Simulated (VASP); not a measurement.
# Zr2F (P4mm) in VASP: single point with PBE

Aim: the single point of Zr2F with PBE.

Program: VASP 6.6.1. These are calculated values, not measurements. Logs are shortened: lines on timing, memory, paths and dates and some standing lists are left out, and cuts for length are marked.

## (1) The cell of the first run

The typed cell holds 3 atoms: a = 3.284 Å, b = 3.284 Å, c = 4.866 Å, α = 90.00°, β = 90.00°, γ = 90.00°.

The cell was generated, and may not be a known phase.

## (2) Single point, PBE

Input file INCAR:

```
PREC = Accurate ; ENCUT = 600
EDIFF = 1E-6 ; ISMEAR = 0
SIGMA = 0.2 ; LREAL = False
LASPH = True ; NELM = 120
ALGO = Normal ; ISIF = 2
LWAVE = False ; LCHARG = False
GGA = PE ; NBANDS = 22
GGA_COMPAT = False
```

Input file KPOINTS:

```
Automatic mesh
0
Gamma
  5 5 5
```

Input file POSCAR:

```
Zr2F
1.0
    3.2844367559      0.0000000000      0.0000000000
    0.0000000000      3.2844367559      0.0000000000
    0.0000000000      0.0000000000      4.8660730384
Zr F
2 1
Direct
    0.5000000000      0.5000000000      0.8173645940
    0.0000000000      0.0000000000      0.3173153120
    0.0000000000      0.0000000000      0.8170724840
```

Potentials or basis: VASP PAW PBE potentials, release 64 (Zr_sv, F).

The run is started by

```
$ cat potpaw_PBE.64/Zr_sv/POTCAR potpaw_PBE.64/F/POTCAR > POTCAR
$ mpirun -np 1 vasp_std > vasp.out
```

OUTCAR:

```text
PREC = Accurate
   ENCUT = 600
   EDIFF = 1E-6
   ISMEAR = 0
   LREAL = False
   LASPH = True
   NELM = 120
   ISIF = 2
   GGA = PE

 ion  position               nearest neighbor table
   1  0.500  0.500  0.817-   3 2.32   3 2.32   3 2.32   3 2.32   2 3.36   2 3.36   2 3.36   2 3.36
                             2 3.36   2 3.36   2 3.36   2 3.36
   2  0.000  0.000  0.317-   3 2.43   3 2.43   1 3.36   1 3.36   1 3.36   1 3.36   1 3.36   1 3.36
                             1 3.36   1 3.36
   3  0.000  0.000  0.817-   1 2.32   1 2.32   1 2.32   1 2.32   2 2.43   2 2.43

  LATTYP: Found a simple tetragonal cell.
 ALAT       =     3.2844367559
 C/A-ratio  =     1.4815547992

  Lattice vectors:

 A1 = (   3.2844367559,   0.0000000000,   0.0000000000)
 A2 = (   0.0000000000,   3.2844367559,   0.0000000000)
 A3 = (   0.0000000000,   0.0000000000,   4.8660730384)

Analysis of symmetry for initial positions (statically):
=====================================================================
 Subroutine PRICEL returns:
 Original cell was already a primitive cell.

 Routine SETGRP: Setting up the symmetry group for a
 simple tetragonal supercell.

 Subroutine GETGRP returns: Found  8 space group operations
 (whereof  8 operations were pure point group operations)
 out of a pool of 16 trial point group operations.

The static configuration has the point symmetry C_4v.

Analysis of symmetry for dynamics (positions and initial velocities):
=====================================================================
 Subroutine PRICEL returns:
 Original cell was already a primitive cell.

 Routine SETGRP: Setting up the symmetry group for a
 simple tetragonal supercell.

 Subroutine GETGRP returns: Found  8 space group operations
 (whereof  8 operations were pure point group operations)
 out of a pool of 16 trial point group operations.

The dynamic configuration has the point symmetry C_4v.

 Subroutine INISYM returns: Found  8 space group operations
 (whereof  8 operations are pure point group operations),
 and found     1 'primitive' translations

----------------------------------------------------------------------------------------

                                     Primitive cell

  volume of cell :      52.4929

  direct lattice vectors                    reciprocal lattice vectors
     3.284436756  0.000000000  0.000000000     0.304466207  0.000000000  0.000000000
     0.000000000  3.284436756  0.000000000     0.000000000  0.304466207  0.000000000
     0.000000000  0.000000000  4.866073038     0.000000000  0.000000000  0.205504519

  length of vectors
     3.284436756  3.284436756  4.866073038     0.304466207  0.304466207  0.205504519

  position of ions in fractional coordinates (direct lattice)
     0.500000000  0.500000000  0.817364594
     0.000000000  0.000000000  0.317315312
     0.000000000  0.000000000  0.817072484

  ion indices of the primitive-cell ions
   primitive index   ion index
                 1           1
                 2           2
                 3           3

----------------------------------------------------------------------------------------

 KPOINTS: Automatic mesh

Automatic generation of k-mesh.
 Grid dimensions read from file:
 generate k-points for:    5    5    5

 Generating k-lattice:

  Cartesian coordinates                     Fractional coordinates (reciprocal lattice)
     0.060893241  0.000000000  0.000000000     0.200000000  0.000000000  0.000000000
     0.000000000  0.060893241  0.000000000     0.000000000  0.200000000  0.000000000
     0.000000000  0.000000000  0.041100904     0.000000000  0.000000000  0.200000000

  Length of vectors
     0.060893241  0.060893241  0.041100904

  Shift w.r.t. Gamma in fractional coordinates (k-lattice)
     0.000000000  0.000000000  0.000000000

 Subroutine IBZKPT returns following result:
 ===========================================

 Found     18 irreducible k-points:

 Following reciprocal coordinates:
            Coordinates               Weight
  0.000000  0.000000  0.000000      1.000000
  0.200000  0.000000  0.000000      4.000000
  0.400000  0.000000  0.000000      4.000000
  0.200000  0.200000  0.000000      4.000000
  0.400000  0.200000  0.000000      8.000000
  0.400000  0.400000  0.000000      4.000000
[... 10 lines left out ...]
  0.400000  0.200000  0.400000     16.000000
  0.400000  0.400000  0.400000      8.000000
   k-points           NKPTS =     18   k-points in BZ     NKDIM =     18   number of bands    NBANDS=     22
   number of dos      NEDOS =    301   number of ions     NIONS =      3
   total plane-waves  NPLWV =  31360
   dimension x,y,z NGX =    28 NGY =   28 NGZ =   40
   dimension x,y,z NGXF=    56 NGYF=   56 NGZF=   80
   ions per type =               2   1
   NGX,Y,Z   is equivalent  to a cutoff of  14.17, 14.17, 13.67 a.u.
   NGXF,Y,Z  is equivalent  to a cutoff of  28.35, 28.35, 27.33 a.u.
 SYSTEM =  unknown system
   PREC   = accura    normal or accurate (medium, high low for compatibility)
   ISTART =      0    job   : 0-new  1-cont  2-samecut
   ICHARG =      2    charge: 1-file 2-atom 10-const
   ISPIN  =      1    spin polarized calculation?
   LNONCOLLINEAR =      F non collinear calculations
   LSORBIT =      F    spin-orbit coupling
   LASPH  =      T    aspherical Exc in radial PAW
   ENCUT  =  600.0 eV  44.10 Ry    6.64 a.u.   6.56  6.56  9.72*2*pi/ulx,y,z
   NELM   =    120;   NELMIN=  2; NELMDL= -5     # of ELM steps
   EDIFF  = 0.1E-05   stopping-criterion for ELM
   LREAL  =      F    real-space projection
   EDIFFG = 0.1E-04   stopping-criterion for IOM
   NSW    =      0    number of steps for IOM
   IBRION =     -1    ionic relax: 0-MD 1-quasi-New 2-CG
   NFREE  =      0    steps in history (QN), initial steepest desc. (CG)
   ISIF   =      2    stress and relaxation
   ISYM   =      2    0-nonsym 1-usesym 2-fastsym
   POTIM  = 0.5000    time-step for ionic-motion
   TEBEG  =    0.0;   TEEND  =   0.0 temperature during run
   PSTRESS=    0.0 pullay stress
   NELECT =      31.0000    total number of electrons
   NUPDOWN=      -1.0000    fix difference up-down
   EMIN   =  10.00;   EMAX   =-10.00  energy-range for DOS
   EFERMI =   0.00;   METHOD = LEGACY
   ISMEAR =     0;   SIGMA  =   0.20  broadening in eV -4-tet -1-fermi 0-gaus
   EFERMI_NEDOS =   21; number of points for ismear=-14 and -15
   IALGO  =     38    algorithm
   IMIX   =      4    mixing-type and parameters
     AMIX     =   0.40;   BMIX     =  1.00
     AMIX_MAG =   1.60;   BMIX_MAG =  1.00
  volume/ion in A,a.u.               =      17.50       118.08
  Fermi-wavevector in a.u.,A,eV,Ry     =   1.373500  2.595538 25.667412  1.886502
  Thomas-Fermi vector in A             =   2.499011
   LORBIT       =      0    0 simple, 1 ext, 2 COOP (PROOUT), +10 PAW based schemes
   GGA     = PE    functional components
   LHFCALC =     F    Hartree Fock is set to
   AEXX    =    0.0000 exact exchange contribution
   IVDW    =     0    specifies the selected vdW correction
   LEPSILON=     F    determine dielectric tensor
   LRPA    =     F    only Hartree local field effects (RPA)
 non-spin polarized calculation
 Gauss-broadening in eV      SIGMA  =   0.20
  energy-cutoff  :      600.00
  volume of cell :       52.49
 maximum number of plane-waves:      1787
 NGX is ok and might be reduce to    28

 number of electron      31.0000013 magnetization

 Free energy of the ion-electron system (eV)
  ---------------------------------------------------
  ext. energy  EPLUGINS =         0.00000000
  ---------------------------------------------------
  free energy    TOTEN  =       -21.96510057 eV

  energy without entropy =      -21.90844942  energy(sigma->0) =      -21.93677500

 E-fermi :   9.4893     XC(G=0): -11.2772

 val. band max:        9.4830270151   @ k =   0.4000   0.0000   0.0000
 cond. band min:       9.5151143277   @ k =   0.2000   0.0000   0.2000
 fundamental gap:      0.0320873126
 Fermi energy:         9.4893001075

 k-point     1 :       0.0000    0.0000    0.0000
  band No.  band energies     occupation
      1     -40.3246      2.00000
      2     -39.7300      2.00000
      3     -18.6748      2.00000
      4     -18.3807      2.00000
      5     -18.3588      2.00000
      6     -18.3588      2.00000
[... 14 lines left out ...]
     21      12.3175      0.00000
     22      13.4469      0.00000

 k-point     2 :       0.2000    0.0000    0.0000
  band No.  band energies     occupation
      1     -40.3076      2.00000
      2     -39.7203      2.00000
      3     -19.4577      2.00000
      4     -18.3269      2.00000
      5     -18.3061      2.00000
      6     -17.7838      2.00000
[... 14 lines left out ...]
     21      11.7888      0.00000
     22      12.7958      0.00000

 k-point     3 :       0.4000    0.0000    0.0000
  band No.  band energies     occupation
      1     -40.2797      2.00000
      2     -39.7047      2.00000
      3     -20.0471      2.00000
      4     -18.2740      2.00000
      5     -18.1239      2.00000
      6     -17.9194      2.00000
[... 14 lines left out ...]
     21      12.2336      0.00000
     22      13.2067      0.00000

 k-point     4 :       0.2000    0.2000    0.0000
  band No.  band energies     occupation
      1     -40.2917      2.00000
      2     -39.7101      2.00000
      3     -19.5618      2.00000
      4     -18.5096      2.00000
      5     -18.2421      2.00000
      6     -17.8176      2.00000
[... 14 lines left out ...]
     21      11.8066      0.00000
     22      13.0932      0.00000

 k-point     5 :       0.4000    0.2000    0.0000
  band No.  band energies     occupation
      1     -40.2658      2.00000
      2     -39.6936      2.00000
      3     -19.8282      2.00000
      4     -18.4836      2.00000
      5     -18.0893      2.00000
      6     -17.9215      2.00000
[... 14 lines left out ...]
     21      12.7888      0.00000
     22      13.0104      0.00000

 k-point     6 :       0.4000    0.4000    0.0000
  band No.  band energies     occupation
      1     -40.2433      2.00000
      2     -39.6755      2.00000
      3     -19.3157      2.00000
      4     -18.7488      2.00000
      5     -18.0539      2.00000
      6     -18.0164      2.00000
[... 14 lines left out ...]
     21      13.0137      0.00000
     22      13.3172      0.00000

 k-point     7 :       0.0000    0.0000    0.2000
  band No.  band energies     occupation
      1     -40.3229      2.00000
      2     -39.7317      2.00000
      3     -18.9331      2.00000
      4     -18.3548      2.00000
      5     -18.3548      2.00000
      6     -18.1948      2.00000
[... 174 lines left out ...]
      6     -18.0436      2.00000
[... 14 lines left out ...]
     21      12.1941      0.00000
     22      12.3606      0.00000

 k-point    15 :       0.4000    0.0000    0.4000
  band No.  band energies     occupation
      1     -40.2791      2.00000
      2     -39.7045      2.00000
      3     -20.2148      2.00000
      4     -18.2727      2.00000
      5     -18.1755      2.00000
      6     -17.9380      2.00000
[... 14 lines left out ...]
     21      13.1045      0.00000
     22      13.2355      0.00000

 k-point    16 :       0.2000    0.2000    0.4000
  band No.  band energies     occupation
      1     -40.2897      2.00000
      2     -39.7116      2.00000
      3     -19.7774      2.00000
      4     -18.4944      2.00000
      5     -18.1239      2.00000
      6     -17.9775      2.00000
[... 14 lines left out ...]
     21      12.1176      0.00000
     22      12.5249      0.00000

 k-point    17 :       0.4000    0.2000    0.4000
  band No.  band energies     occupation
      1     -40.2654      2.00000
      2     -39.6932      2.00000
      3     -20.0038      2.00000
      4     -18.4713      2.00000
      5     -18.1281      2.00000
      6     -17.9963      2.00000
[... 14 lines left out ...]
     21      12.9333      0.00000
     22      13.2397      0.00000

 k-point    18 :       0.4000    0.4000    0.4000
  band No.  band energies     occupation
      1     -40.2431      2.00000
      2     -39.6749      2.00000
      3     -19.5215      2.00000
      4     -18.7253      2.00000
      5     -18.3342      2.00000
      6     -18.0366      2.00000
[... 14 lines left out ...]
     21      13.0814      0.00000
     22      13.4523      0.00000

------------------------ aborting loop because EDIFF is reached ----------------------------------------

  FORCE on cell =-STRESS in cart. coord.  units (eV):
  Direction    XX          YY          ZZ          XY          YZ          ZX
  --------------------------------------------------------------------------------------
  -------------------------------------------------------------------------------------
  Total        0.0109724      0.0109724      0.2247367      0.0000000      0.0000000     -0.0000000
  in kB        0.3348971      0.3348971      6.8593685      0.0000000      0.0000000     -0.0000000
  external PRESSURE =       2.5097209 kB  Pullay stress =       0.0000000 kB

 VOLUME and BASIS-vectors are now :
 -----------------------------------------------------------------------------
  energy-cutoff  :      600.00
  volume of cell :       52.49
      direct lattice vectors                 reciprocal lattice vectors
     3.284436756  0.000000000  0.000000000     0.304466207  0.000000000  0.000000000
     0.000000000  3.284436756  0.000000000     0.000000000  0.304466207  0.000000000
     0.000000000  0.000000000  4.866073038     0.000000000  0.000000000  0.205504519

 POSITION                                       TOTAL-FORCE (eV/Angst)
 -----------------------------------------------------------------------------------
      1.64222      1.64222      3.97736         0.000000      0.000000     -0.000258
      0.00000      0.00000      1.54408         0.000000     -0.000000     -0.001664
      0.00000      0.00000      3.97593        -0.000000     -0.000000      0.001922
 -----------------------------------------------------------------------------------
    total drift:                               -0.000000     -0.000000      0.000551

  FREE ENERGIE OF THE ION-ELECTRON SYSTEM (eV)
  ---------------------------------------------------
  free  energy   TOTEN  =       -21.9651005730 eV

  energy  without entropy=      -21.9084494194  energy(sigma->0) =      -21.93677500
```

It took 23 s on 1 thread of Intel Xeon 8481C, shared host; peak memory 0.18 GiB.

What came out:

- Free energy: -21.9651 eV
- Pressure: 0.3 GPa
- Band gap on the k mesh: zero (an odd number of electrons rules out a gap without spin polarisation)

Caveat: the k points lie up to 0.38 Å⁻¹ apart, too coarse for converged energies and pressures of a metal.

The gap in the log of VASP goes by the Fermi energy; the results here count the filled bands.